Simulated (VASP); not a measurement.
# Ta6Si in VASP: notebook

Ta6Si is run at these levels: PBE; tasks: single point.

All numbers are computed with VASP 6.6.1; they aren't measurements. Logs are shortened: lines on timing, memory, paths and dates and some standing lists are left out, and cuts for length are marked.

## (1) The cell of the first run

The cell holds a slab with vacuum, 7 atoms: a = 4.694 Å, b = 4.694 Å, c = 19.988 Å, α = 90.00°, β = 90.00°, γ = 120.00°.

## (2) Single point, PBE

INCAR reads:

```
SYSTEM = Ta6Si
PREC = Accurate
ENCUT = 520
EDIFF = 1E-7
ISMEAR = 0
SIGMA = 0.1
LREAL = .FALSE.
LASPH = .TRUE.
NELM = 100
ALGO = Normal
ISIF = 2
LWAVE = .FALSE.
LCHARG = .FALSE.
LDIPOL = .TRUE.
IDIPOL = 3
DIPOL = 0.5 0.5 0.349
GGA = PE
NBANDS = 44
```

KPOINTS reads:

```
regular mesh
0
G
  6 6 1
  0 0 0
```

POSCAR reads:

```
Ta6Si
1.0
    4.6937283333      0.0000000000      0.0000000000
   -2.3468641667      4.0648879751      0.0000000000
    0.0000000000      0.0000000000     19.9881921067
Ta Si
6 1
Direct
    0.6666666667      0.3333333333      0.2001181487
    0.3333333333      0.6666666667      0.2480516125
    0.0000000000      0.0000000000      0.2959850764
    0.6666666667      0.3333333333      0.3401842440
    0.3333333333      0.6666666667      0.3819724415
    0.0000000000      0.0000000000      0.4246603225
    0.0000000000      0.0000000000      0.5513161403
```

Potentials or basis: VASP PAW PBE potentials, release 64 (Ta_pv, Si).

Started as:

```console
> cat potpaw_PBE.64/Ta_pv/POTCAR potpaw_PBE.64/Si/POTCAR > POTCAR
> mpirun -np 1 vasp_std > vasp.out
```

OUTCAR:

```text
SYSTEM = Ta6Si
   PREC = Accurate
   ENCUT = 520
   EDIFF = 1E-7
   ISMEAR = 0
   LREAL = .FALSE.
   LASPH = .TRUE.
   NELM = 100
   ISIF = 2
   GGA = PE

 ion  position               nearest neighbor table
   1  0.667  0.333  0.200-   4 2.80   2 2.87   2 2.87   2 2.87   3 3.32   3 3.32   3 3.32
   2  0.333  0.667  0.248-   5 2.68   1 2.87   1 2.87   3 2.87   1 2.87   3 2.87   3 2.87   4 3.28
                             4 3.28   4 3.28
   3  0.000  0.000  0.296-   6 2.57   4 2.85   4 2.85   4 2.85   2 2.87   2 2.87   2 2.87   5 3.21
                             5 3.21   5 3.21   1 3.32   1 3.32   1 3.32
   4  0.667  0.333  0.340-   1 2.80   5 2.84   5 2.84   5 2.84   3 2.85   3 2.85   3 2.85   6 3.19
                             6 3.19   6 3.19   2 3.28   2 3.28   2 3.28
   5  0.333  0.667  0.382-   2 2.68   4 2.84   4 2.84   4 2.84   6 2.84   6 2.84   6 2.84   3 3.21
                             3 3.21   3 3.21
   6  0.000  0.000  0.425-   7 2.53   3 2.57   5 2.84   5 2.84   5 2.84   4 3.19   4 3.19   4 3.19

   7  0.000  0.000  0.551-   6 2.53

  LATTYP: Found a hexagonal cell.
 ALAT       =     4.6937283333
 C/A-ratio  =     4.2584893473

  Lattice vectors:

 A1 = (   4.6937283333,   0.0000000000,   0.0000000000)
 A2 = (  -2.3468641667,   4.0648879751,   0.0000000000)
 A3 = (   0.0000000000,   0.0000000000,  19.9881921067)

Analysis of symmetry for initial positions (statically):
=====================================================================
 Subroutine PRICEL returns:
 Original cell was already a primitive cell.

 Routine SETGRP: Setting up the symmetry group for a
 hexagonal supercell.

 Subroutine GETGRP returns: Found  6 space group operations
 (whereof  6 operations were pure point group operations)
 out of a pool of 24 trial point group operations.

The static configuration has the point symmetry C_3v.

Analysis of symmetry for dynamics (positions and initial velocities):
=====================================================================
 Subroutine PRICEL returns:
 Original cell was already a primitive cell.

 Routine SETGRP: Setting up the symmetry group for a
 hexagonal supercell.

 Subroutine GETGRP returns: Found  6 space group operations
 (whereof  6 operations were pure point group operations)
 out of a pool of 24 trial point group operations.

The dynamic configuration has the point symmetry C_3v.

 Subroutine INISYM returns: Found  6 space group operations
 (whereof  6 operations are pure point group operations),
 and found     1 'primitive' translations

----------------------------------------------------------------------------------------

                                     Primitive cell

  volume of cell :     381.3643

  direct lattice vectors                    reciprocal lattice vectors
     4.693728333  0.000000000  0.000000000     0.213050251  0.123004620  0.000000000
    -2.346864167  4.064887975  0.000000000     0.000000000  0.246009240  0.000000000
     0.000000000  0.000000000 19.988192107     0.000000000  0.000000000  0.050029537

  length of vectors
     4.693728333  4.693728333 19.988192107     0.246009240  0.246009240  0.050029537

  position of ions in fractional coordinates (direct lattice)
     0.666666667  0.333333333  0.200118149
     0.333333333  0.666666667  0.248051612
     0.000000000  0.000000000  0.295985076
     0.666666667  0.333333333  0.340184244
     0.333333333  0.666666667  0.381972441
     0.000000000  0.000000000  0.424660323
     0.000000000  0.000000000  0.551316140

  ion indices of the primitive-cell ions
   primitive index   ion index
                 1           1
                 2           2
                 3           3
                 4           4
                 5           5
                 6           6
                 7           7

----------------------------------------------------------------------------------------

 KPOINTS: regular mesh

Automatic generation of k-mesh.
 Grid dimensions read from file:
 generate k-points for:    6    6    1

 Generating k-lattice:

  Cartesian coordinates                     Fractional coordinates (reciprocal lattice)
     0.035508375  0.020500770  0.000000000     0.166666667  0.000000000  0.000000000
     0.000000000  0.041001540  0.000000000     0.000000000  0.166666667  0.000000000
     0.000000000  0.000000000  0.050029537     0.000000000  0.000000000  1.000000000

  Length of vectors
     0.041001540  0.041001540  0.050029537

  Shift w.r.t. Gamma in fractional coordinates (k-lattice)
     0.000000000  0.000000000  0.000000000

 Subroutine IBZKPT returns following result:
 ===========================================

 Found      7 irreducible k-points:

 Following reciprocal coordinates:
            Coordinates               Weight
  0.000000  0.000000  0.000000      1.000000
  0.166667 -0.000000  0.000000      6.000000
  0.333333  0.000000  0.000000      6.000000
  0.500000 -0.000000  0.000000      3.000000
  0.166667  0.166667  0.000000      6.000000
  0.333333  0.166667  0.000000     12.000000
  0.333333  0.333333  0.000000      2.000000
   k-points           NKPTS =      7   k-points in BZ     NKDIM =      7   number of bands    NBANDS=     44
   number of dos      NEDOS =    301   number of ions     NIONS =      7
   total plane-waves  NPLWV = 194400
   dimension x,y,z NGX =    36 NGY =   36 NGZ =  150
   dimension x,y,z NGXF=    72 NGYF=   72 NGZF=  300
   ions per type =               6   1
   NGX,Y,Z   is equivalent  to a cutoff of  12.75, 12.75, 12.48 a.u.
   NGXF,Y,Z  is equivalent  to a cutoff of  25.50, 25.50, 24.95 a.u.
 SYSTEM =  Ta6Si
   PREC   = accura    normal or accurate (medium, high low for compatibility)
   ISTART =      0    job   : 0-new  1-cont  2-samecut
   ICHARG =      2    charge: 1-file 2-atom 10-const
   ISPIN  =      1    spin polarized calculation?
   LNONCOLLINEAR =      F non collinear calculations
   LSORBIT =      F    spin-orbit coupling
   LASPH  =      T    aspherical Exc in radial PAW
   ENCUT  =  520.0 eV  38.22 Ry    6.18 a.u.   8.73  8.73 37.16*2*pi/ulx,y,z
   NELM   =    100;   NELMIN=  2; NELMDL= -5     # of ELM steps
   EDIFF  = 0.1E-06   stopping-criterion for ELM
   LREAL  =      F    real-space projection
   EDIFFG = 0.1E-05   stopping-criterion for IOM
   NSW    =      0    number of steps for IOM
   IBRION =     -1    ionic relax: 0-MD 1-quasi-New 2-CG
   NFREE  =      0    steps in history (QN), initial steepest desc. (CG)
   ISIF   =      2    stress and relaxation
   ISYM   =      2    0-nonsym 1-usesym 2-fastsym
   POTIM  = 0.5000    time-step for ionic-motion
   TEBEG  =    0.0;   TEEND  =   0.0 temperature during run
   PSTRESS=    0.0 pullay stress
   NELECT =      70.0000    total number of electrons
   NUPDOWN=      -1.0000    fix difference up-down
   EMIN   =  10.00;   EMAX   =-10.00  energy-range for DOS
   EFERMI =   0.00;   METHOD = LEGACY
   ISMEAR =     0;   SIGMA  =   0.10  broadening in eV -4-tet -1-fermi 0-gaus
   EFERMI_NEDOS =   21; number of points for ismear=-14 and -15
   IALGO  =     38    algorithm
   IMIX   =      4    mixing-type and parameters
     AMIX     =   0.40;   BMIX     =  1.00
     AMIX_MAG =   1.60;   BMIX_MAG =  1.00
  volume/ion in A,a.u.               =      54.48       367.65
  Fermi-wavevector in a.u.,A,eV,Ry     =   0.930381  1.758165 11.777323  0.865609
  Thomas-Fermi vector in A             =   2.056763
   LORBIT       =      0    0 simple, 1 ext, 2 COOP (PROOUT), +10 PAW based schemes
   GGA     = PE    functional components
   LHFCALC =     F    Hartree Fock is set to
   AEXX    =    0.0000 exact exchange contribution
   IVDW    =     0    specifies the selected vdW correction
   LEPSILON=     F    determine dielectric tensor
   LRPA    =     F    only Hartree local field effects (RPA)
 non-spin polarized calculation
 Gauss-broadening in eV      SIGMA  =   0.10
  energy-cutoff  :      520.00
  volume of cell :      381.36
 maximum number of plane-waves:     10285
 NGX is ok and might be reduce to    36

 dipolmoment           0.000000      0.000000     -0.164807 electrons x Angstroem

 number of electron      69.9999990 magnetization

 dipolmoment           0.000000      0.000000      0.148657 electrons x Angstroem

 Free energy of the ion-electron system (eV)
  ---------------------------------------------------
  ext. energy  EPLUGINS =         0.00000000
  ---------------------------------------------------
  free energy    TOTEN  =       -67.37691983 eV

  energy without entropy =      -67.33366149  energy(sigma->0) =      -67.35529066

 E-fermi :  -0.7160     XC(G=0):  -5.4476

 val. band max:       -0.7438984176   @ k =   0.3333   0.3333   0.0000
 cond. band min:      -0.6994653018   @ k =   0.3333   0.3333   0.0000
 fundamental gap:      0.0444331158
 Fermi energy:        -0.7160337051

 k-point     1 :       0.0000    0.0000    0.0000
  band No.  band energies     occupation
      1     -35.3025      2.00000
      2     -35.1984      2.00000
      3     -35.0968      2.00000
      4     -35.0968      2.00000
      5     -34.9690      2.00000
      6     -34.9690      2.00000
[... 36 lines left out ...]
     43       1.6507      0.00000
     44       2.2251      0.00000

 k-point     2 :       0.1667   -0.0000    0.0000
  band No.  band energies     occupation
      1     -35.3131      2.00000
      2     -35.2149      2.00000
      3     -35.1393      2.00000
      4     -35.1124      2.00000
      5     -35.0015      2.00000
      6     -34.9751      2.00000
[... 36 lines left out ...]
     43       1.5050      0.00000
     44       2.2504      0.00000

 k-point     3 :       0.3333    0.0000    0.0000
  band No.  band energies     occupation
      1     -35.3385      2.00000
      2     -35.2516      2.00000
      3     -35.2131      2.00000
      4     -35.0953      2.00000
      5     -35.0315      2.00000
      6     -34.9711      2.00000
[... 177 lines left out ...]
     43       1.1911      0.00000
     44       1.3423      0.00000

 k-point     7 :       0.3333    0.3333    0.0000
  band No.  band energies     occupation
      1     -35.3407      2.00000
      2     -35.3174      2.00000
      3     -35.1340      2.00000
      4     -35.1056      2.00000
      5     -35.0683      2.00000
      6     -34.9241      2.00000
[... 36 lines left out ...]
     43       0.9181      0.00000
     44       1.2100      0.00000

------------------------ aborting loop because EDIFF is reached ----------------------------------------

 vacuum level on the upper side and lower side of the slab       (xc-potential included)         0.494        -0.837

  FORCE on cell =-STRESS in cart. coord.  units (eV):
  Direction    XX          YY          ZZ          XY          YZ          ZX
  --------------------------------------------------------------------------------------
  -------------------------------------------------------------------------------------
  Total       -4.8798678     -4.8798678     -2.7658818      0.0000000      0.0000000      0.0000000
  in kB      -20.5011676    -20.5011676    -11.6199473      0.0000000      0.0000000      0.0000000
  external PRESSURE =     -17.5407608 kB  Pullay stress =       0.0000000 kB

 VOLUME and BASIS-vectors are now :
 -----------------------------------------------------------------------------
  energy-cutoff  :      520.00
  volume of cell :      381.36
      direct lattice vectors                 reciprocal lattice vectors
     4.693728333  0.000000000  0.000000000     0.213050251  0.123004620  0.000000000
    -2.346864167  4.064887975  0.000000000     0.000000000  0.246009240  0.000000000
     0.000000000  0.000000000 19.988192107     0.000000000  0.000000000  0.050029537

 POSITION                                       TOTAL-FORCE (eV/Angst)
 -----------------------------------------------------------------------------------
      2.34686      1.35496      4.00000        -0.000000     -0.000000      1.783840
     -0.00000      2.70993      4.95810        -0.000000     -0.000000     -0.392876
      0.00000      0.00000      5.91621         0.000000      0.000000     -1.877726
      2.34686      1.35496      6.79967        -0.000000      0.000000      0.160159
     -0.00000      2.70993      7.63494        -0.000000      0.000000      0.778792
      0.00000      0.00000      8.48819         0.000000      0.000000     -0.448921
      0.00000      0.00000     11.01981         0.000000      0.000000     -0.003269
 -----------------------------------------------------------------------------------
    total drift:                               -0.000000     -0.000000     -0.000123

  FREE ENERGIE OF THE ION-ELECTRON SYSTEM (eV)
  ---------------------------------------------------
  free  energy   TOTEN  =       -67.3769198279 eV

  energy  without entropy=      -67.3336614948  energy(sigma->0) =      -67.35529066

 vacuum level on the upper side and lower side of the slab         3.972         2.601
```

Run time: 7.7 min. Hardware: 1 thread of Intel Xeon Platinum 8259CL at 2.50GHz (Skylake/Cascade Lake), shared host; peak memory 0.5 GiB.

What came out:

| Quantity | Value |
| --- | --- |
| Free energy | -67.3769 eV |
| Largest force | 1.878 eV/Å |
| Band gap on the k mesh | zero (bands 35 and 36 overlap by 0.05 eV) |

Forces in eV/Å, atoms in the order of the input:
```
Ta   0.000  0.000  1.784
Ta   0.000  0.000 -0.393
Ta   0.000  0.000 -1.878
Ta   0.000  0.000  0.160
Ta   0.000  0.000  0.779
Ta   0.000  0.000 -0.449
Si   0.000  0.000 -0.003
```

Caveat: spin-orbit coupling is left out, which moves the levels of the heavy elements.

## (3) Single point, PBE

INCAR reads:

```
PREC     = Accurate       # precision mode
ENCUT    = 520            # plane-wave cutoff, eV
EDIFF    = 1E-7           # SCF threshold, eV
ISMEAR   = 0              # smearing method
SIGMA    = 0.1            # smearing width, eV
LREAL    = False          # projectors in reciprocal space
LASPH    = True           # aspherical terms in the spheres
NELM     = 80             # most SCF steps
ALGO     = Normal         # electronic algorithm
ISIF     = 2              # what is computed and relaxed
LWAVE    = False          # write WAVECAR
LCHARG   = True           # write CHGCAR
LDIPOL   = True         
IDIPOL   = 3            
DIPOL    = 0.5 0.5 0.342
GGA      = PE             # functional
LELF     = True           # ELF
LVHAR    = True         
LVACPOTAV= True         
NBANDS   = 44             # bands
```

KPOINTS reads:

```
regular mesh
0
Gamma
  6 6 1
```

POSCAR: that of step 2 with these lines changed.

```diff
@@ -14,2 +14,2 @@
     0.0000000000      0.0000000000      0.4246603225
-    0.0000000000      0.0000000000      0.5513161403
+    0.3333333333      0.6666666667      0.5021185681
```

Potentials or basis: VASP PAW PBE potentials, release 64 (Ta_pv, Si).

Started as:

```console
> cat potpaw_PBE.64/Ta_pv/POTCAR potpaw_PBE.64/Si/POTCAR > POTCAR
> mpirun -np 1 vasp_std > vasp.out
```

Run time: 8.4 min. Hardware: 1 thread of Intel Xeon Platinum 8259CL at 2.50GHz (Skylake/Cascade Lake), shared host; peak memory 0.5 GiB.

It converged, with:

```
Free energy            : -69.3498 eV
Largest force          : 2.577 eV/Å
Band gap on the k mesh : zero (bands 35 and 36 overlap by 0.13 eV)
```

Forces in eV/Å, atoms in the order of the input:
```
Ta   0.000  0.000  1.863
Ta   0.000  0.000 -0.569
Ta   0.000  0.000 -2.577
Ta   0.000  0.000 -0.383
Ta   0.000  0.000 -0.068
Ta   0.000  0.000  1.741
Si   0.000  0.000 -0.006
```

Levels at points of the mesh, in eV from the Fermi level:
```csv
k point,band 32,band 33,band 34,band 35,band 36,band 37,band 38,band 39
"(0.00, 0.00, 0.00)",-1.34,-0.54,-0.54,0.04,0.04,0.10,0.33,1.40
"(0.50, 0.00, 0.00)",-1.01,-0.54,-0.53,-0.21,0.02,0.23,0.60,1.04
```

Caveat: spin-orbit coupling is left out, which moves the levels of the heavy elements.

## (4) Single point, PBE

INCAR reads:

```
SYSTEM = Ta6Si
PREC = Accurate
ENCUT = 520
EDIFF = 1E-6
ISMEAR = 0
SIGMA = 0.1
LREAL = .FALSE.
LASPH = .TRUE.
NELM = 100
ALGO = Normal
ISIF = 2
LWAVE = .FALSE.
LCHARG = .TRUE.
LDIPOL = .TRUE.
IDIPOL = 3
DIPOL = 0.5 0.5 0.337
GGA = PE
LELF = .TRUE.
LVHAR = .TRUE.
LVACPOTAV = .TRUE.
NBANDS = 44
```

KPOINTS reads:

```
Automatic mesh
0
G
  6 6 1
  0 0 0
```

POSCAR: that of step 3 with these lines changed.

```diff
@@ -14,2 +14,2 @@
     0.0000000000      0.0000000000      0.4246603225
-    0.3333333333      0.6666666667      0.5021185681
+    0.6666666667      0.3333333333      0.4674229838
```

Started as:

```console
> cat potpaw_PBE.64/Ta_pv/POTCAR potpaw_PBE.64/Si/POTCAR > POTCAR
> mpirun -np 1 vasp_std > vasp.out
```

Wall time 8.4 min (1 thread of Intel Xeon Platinum 8259CL at 2.50GHz (Skylake/Cascade Lake), shared host); peak memory 0.48 GiB.

Results (log left out):

```yaml
Free_energy: -70.7335 eV
Largest_force: 2.559 eV/Å
Band_gap_on_the_k_mesh: zero (bands 35 and 36 overlap by 0.31 eV)
```

Forces in eV/Å, atoms in the order of the input:
```
Ta   0.000  0.000  1.786
Ta   0.000  0.000 -0.462
Ta   0.000  0.000 -2.559
Ta   0.000  0.000 -1.961
Ta   0.000  0.000  1.161
Ta   0.000  0.000  2.050
Si   0.000  0.000 -0.016
```

Levels at points of the mesh, in eV from the Fermi level:
```tsv
k point	band 31	band 32	band 33	band 34	band 35	band 36	band 37	band 38	band 39	band 40
(0.00, 0.00, 0.00)	-1.34	-0.97	-0.52	-0.52	0.11	0.20	0.20	1.20	1.37	1.37
(0.50, 0.00, 0.00)	-1.20	-0.91	-0.63	-0.42	-0.08	0.11	0.28	0.73	0.98	1.22
```

Caveat: spin-orbit coupling is left out, which moves the levels of the heavy elements.

## (5) Overview

| cell | gap on the mesh (eV) | largest force (eV/Å) |
| --- | --- | --- |
| as given, atomic positions A | none | 1.88 |
| as given, atomic positions B | none | 2.58 |
| as given, atomic positions C | none | 2.56 |

Alike in all rows: task single point; level PBE; potentials or basis VASP PAW PBE potentials, release 64 (Ta_pv, Si); no spin polarisation; k mesh 6 × 6 × 1; cutoff (eV) 520; smearing gaussian 0.1 eV.

Caveats: spin-orbit coupling is left out, which moves the levels of the heavy elements.

Absolute energies hang on the potentials; compare differences alone.

The gap in the log of VASP goes by the Fermi energy; the results here count the filled bands.